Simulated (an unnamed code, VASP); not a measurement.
## Two plane-wave programs on ScB3S

```
Sc B S
1.0
     3.02997    0.00000    0.00000
     0.00000    3.02997    0.00000
     0.00000    0.00000    4.31857
Sc B S
1 3 1
Cartesian
  1.5150 1.5150 2.1593
  0.0000 0.0000 0.7615
  0.0000 0.0000 3.5571
  1.5150 1.5150 0.0000
  0.0000 0.0000 0.0000
```

Alike in both runs: task relaxation of cell and atoms; functional PBE; k mesh 6 × 6 × 4; occupations gaussian, width 0.1 eV; no spin polarisation.

|  | VASP | unnamed code |
| --- | --- | --- |
| version | VASP 6.6.1 | unnamed code |
| potentials or method | VASP PAW PBE potentials, release 64 (Sc_sv, B_h, S) | scalar-relativistic, plane waves, PAW |
| plane-wave cutoff (eV) | 1230 | 420 |
| valence electrons in the cell | 26 | 26 |

|  | VASP | unnamed code | unnamed code less VASP |
| --- | --- | --- | --- |
| gap on the k mesh at the Fermi level, each at its own relaxed structure (eV) | none | none | - |
| relaxed volume (Å³/atom) | 11.92 | 11.97 | +0.053 |
| relaxed length of the cell vector where the two differ most in proportion (Å) | 5.566 | 5.575 | +0.0088 |

A gap of «none» marks a metal or a gap that the smearing closes.

The k mesh is coarse, so the values compare programs but aren't converged. Noted on VASP's run: the volume moved by over 15 %.

Cost of the runs:

|  | VASP | unnamed code |
| --- | --- | --- |
| wall time | not given | 36 s |
| run on | 1 core | 1 thread |
| processor | Intel Xeon Platinum 8375C (Ice Lake) | Arm Neoverse V1 |
| launch command | `mpirun -np 1 vasp_std > vasp.out` | `dft run input.yaml --threads 1 --pin off --max-ram 2048MiB --backend cpu --events-out ev --progress --plain --runs-dir out` |

Each run was timed once on a shared host, so it is rough. The unnamed code's time covers its whole relaxation, of 15 steps. The unnamed code was a development build.
